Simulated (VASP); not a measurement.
Input of a VASP 6.6.1 run:

The input POSCAR:

```
MnS
1.0
    0.0000000000      5.6000000000      5.6000000000
    2.8000000000      0.0000000000      2.8000000000
    2.8000000000      2.8000000000      0.0000000000
Mn S
2 2
Direct
    0.0000000000      0.0000000000      0.0000000000
    0.5000000000      0.0000000000      0.0000000000
    0.1250000000      0.2500000000      0.2500000000
    0.6250000000      0.2500000000      0.2500000000
```

The input INCAR.step1:

```
SYSTEM = MnS
ALGO     = Normal         ! electronic algorithm
EDIFF    = 1E-4           ! SCF threshold, eV
ENCUT    = 520            ! plane-wave cutoff, eV
GGA      = PE             ! functional
ISMEAR   = -1             ! smearing method
LASPH    = .TRUE.         ! aspherical terms in the spheres
LCHARG   = .FALSE.        ! write CHGCAR
LREAL    = .FALSE.        ! projectors in reciprocal space
LWAVE    = .TRUE.         ! write WAVECAR
NBANDS   = 27             ! bands
NELM     = 60             ! most SCF steps
PREC     = Accurate       ! precision mode
SIGMA    = 0.05           ! smearing width, eV
```

Contents of INCAR.step2:

```
SYSTEM = MnS
ALGO     = Normal         ! electronic algorithm
EDIFF    = 1E-6           ! SCF threshold, eV
ENCUT    = 520            ! plane-wave cutoff, eV
ISIF     = 2              ! what is computed and relaxed
ISMEAR   = -1             ! smearing method
ISTART   = 1            
LASPH    = .TRUE.         ! aspherical terms in the spheres
LCHARG   = .TRUE.         ! write CHGCAR
LELF     = .TRUE.         ! ELF
LMIXTAU  = .TRUE.       
LREAL    = .FALSE.        ! projectors in reciprocal space
LVHAR    = .TRUE.       
LWAVE    = .FALSE.        ! write WAVECAR
METAGGA  = R2SCAN         ! meta-GGA
NBANDS   = 27             ! bands
NELM     = 60             ! most SCF steps
PREC     = Accurate       ! precision mode
SIGMA    = 0.05           ! smearing width, eV
```

KPOINTS

```
k-points
0
G
  4 8 8
  0 0 0
```

Potentials or basis: VASP PAW PBE potentials, release 64 (Mn_pv, S).

Command:

```sh
$ cat potpaw_PBE.64/Mn_pv/POTCAR potpaw_PBE.64/S/POTCAR > POTCAR
$ cp INCAR.step1 INCAR
$ mpirun -np 1 vasp_std > vasp.out
$ cp INCAR.step2 INCAR
$ mpirun -np 1 vasp_std > vasp.out
```

Problem. Predict the pressure.

Solution. -21.6 GPa.

Problem. What does it give for the band gap on the k mesh?

Solution. Zero (bands 19 and 20 overlap by 1.08 eV).

Caveat: the cell stands under tension; the PAW data sets were made with another functional, which shifts forces and pressure a little; the run has no spin polarisation; semilocal functionals often make such compounds metallic where correlation or magnetic order opens a gap, which also shifts bond lengths. With open d or f shells a metallic result of r2SCAN can be an artefact of self-interaction; +U or a hybrid may open a gap.

The r2SCAN single point behind this (4 atoms in its input) took 3.5 min on one MPI rank of AMD EPYC 9R45 (Zen 5). The host was shared with other jobs, which can slow a run.
